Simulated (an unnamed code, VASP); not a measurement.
**TiO2: VASP beside the unnamed code**

INCAR

```
ALGO     = Normal         # electronic algorithm
EDIFF    = 1E-8           # SCF threshold, eV
ENCUT    = 520            # plane-wave cutoff, eV
GGA      = PE             # functional
ISIF     = 2              # what is computed and relaxed
ISMEAR   = -1             # smearing method
LASPH    = T              # aspherical terms in the spheres
LCHARG   = F              # write CHGCAR
LEFG     = T            
LREAL    = F              # projectors in reciprocal space
LWAVE    = F              # write WAVECAR
NBANDS   = 33             # bands
NELM     = 80             # most SCF steps
PREC     = Accurate       # precision mode
SIGMA    = 0.08           # smearing width, eV
```

The input KPOINTS:

```
k-points
0
Gamma
  13 13 13
```

File POSCAR:

```
TiO2
1.0
   -1.8735750000      1.8735750000      4.7570000000
    1.8735750000     -1.8735750000      4.7570000000
    1.8735750000      1.8735750000     -4.7570000000
Ti O
2 4
Direct
    0.0000000000      0.0000000000      0.0000000000
    0.7500000000      0.2500000000      0.5000000000
    0.2066000000      0.2066000000      0.0000000000
    0.9566000000      0.4566000000      0.5000000000
    0.5434000000      0.0434000000      0.5000000000
    0.7934000000      0.7934000000      0.0000000000
```

Input for the unnamed code:

```yaml
crystal:
  lattice:
    - [-1.873575, 1.873575, 4.757]
    - [1.873575, -1.873575, 4.757]
    - [1.873575, 1.873575, -4.757]
  atoms:
    - { symbol: Ti, position: [0.0, 0.0, 0.0] }
    - { symbol: Ti, position: [0.75, 0.25, 0.5] }
    - { symbol: O, position: [0.2066, 0.2066, 0.0] }
    - { symbol: O, position: [0.9566, 0.4566, 0.5] }
    - { symbol: O, position: [0.5434, 0.0434, 0.5] }
    - { symbol: O, position: [0.7934, 0.7934, 0.0] }
kpoints:
  mp_grid: { grid: [13, 13, 13] }
scf:
  occupations: { method: fermi_dirac, width: 0.08 }
hamiltonian:
  xc: pbe
  pseudopotentials: { kind: all_electron, datasets: crystal }
output:
  forces: true
  stress: true
  eigenvalues: true
  efg: { contact_densities: true }
```

Change from the starting cell: equal xx and yy strain of -1 %, crystal datasets.

Alike in both runs: task electric field gradients; functional PBE; k mesh 13 × 13 × 13; occupations fermi-dirac, width 0.08 eV; no spin polarisation.

|  | VASP | unnamed code |
| --- | --- | --- |
| version | VASP 6.6.1 | unnamed code |
| potentials or method | VASP PAW PBE potentials, release 64 (Ti_sv, O), cutoff 520 eV | all-electron PAW with datasets made for the crystal, scalar-relativistic |

|  | VASP | unnamed code | unnamed code less VASP |
| --- | --- | --- | --- |
| pressure (GPa) | 11.4 | 10.6 | -0.73 |
| traceless stress, the component that is largest in VASP (GPa) | 1.27 | 1.21 | -0.062 |
| rms of the force components (eV/Å) | 0.163 | 0.154 | -0.0088 |
| size of Vzz on the site where it differs most (V/Å²) | 15.3 | 16.3 | +0.93 |

Atom by atom the forces differ by 0.009 eV/Å (rms over components). The unnamed code ran all-electron here, and VASP with PAW potentials.

Run times:

- unnamed code: 70 s of wall time on 2 threads of an Arm Neoverse V1, started by `dft run input.yaml --threads 2 --pin off --max-ram 6144MiB --backend cpu --events-out ev --progress --plain --runs-dir out`.

Each time is that of a single run on a host shared with other jobs, which can slow it. A time includes anything else that the run computed. The unnamed code was a development build.
